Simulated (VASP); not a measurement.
Wanted: the native input for a VASP 6.6.1 run.

```yaml
Task: single point
Functional: PBE
Potentials_or_basis: VASP PAW PBE potentials, release 64 (Ti_sv, Co)
Cutoff: 600 eV
k_mesh: 6 × 6 × 6
Occupations: gaussian, width 0.1 eV
Spin: collinear spin, ferromagnetic start
Starting_moments: "[0.0, 3.0] μB"
Dipole_correction: no
Further_INCAR_settings: ALGO = Normal; EDIFF = 1e-06; NBANDS = 22
```

The structure of TiCo lies in POSCAR:

```
TiCo
1.0
    2.9903473387      0.0000000000      0.0000000000
    0.0000000000      2.9903473387      0.0000000000
    0.0000000000      0.0000000000      2.9903473387
Ti Co
1 1
Direct
    0.5000000000      0.5000000000      0.5000000000
    0.0000000000      0.0000000000      0.0000000000
```

The input as run:

INCAR

```
PREC = Accurate
ENCUT = 600
EDIFF = 1E-6
ISMEAR = 0
SIGMA = 0.1
LREAL = F
LASPH = T
NELM = 200
ALGO = Normal
ISIF = 2
LWAVE = F
LCHARG = F
ISPIN = 2
MAGMOM = 0 3
LORBIT = 11
LMAXMIX = 4
GGA = PE
NBANDS = 22
GGA_COMPAT = F
```

KPOINTS

```
regular mesh
0
Gamma
  6 6 6
```

Potentials or basis: VASP PAW PBE potentials, release 64 (Ti_sv, Co).

The run is started by

```sh
$ cat potpaw_PBE.64/Ti_sv/POTCAR potpaw_PBE.64/Co/POTCAR > POTCAR
$ mpirun -np 1 vasp_std > vasp.out
```

It gave:

```yaml
Pressure: -3.1 GPa
Net_moment: 0.37 μB per cell
Site_moments: Ti -0.09; Co +0.52 μB
Valence_electrons_inside_the_program's_atomic_spheres: Ti 10.27; Co 8.29
```

Caveat: the cell stands under tension.

It took 21 s on 1 thread of Intel Xeon 8481C, on a shared host, peak memory 0.16 GiB.
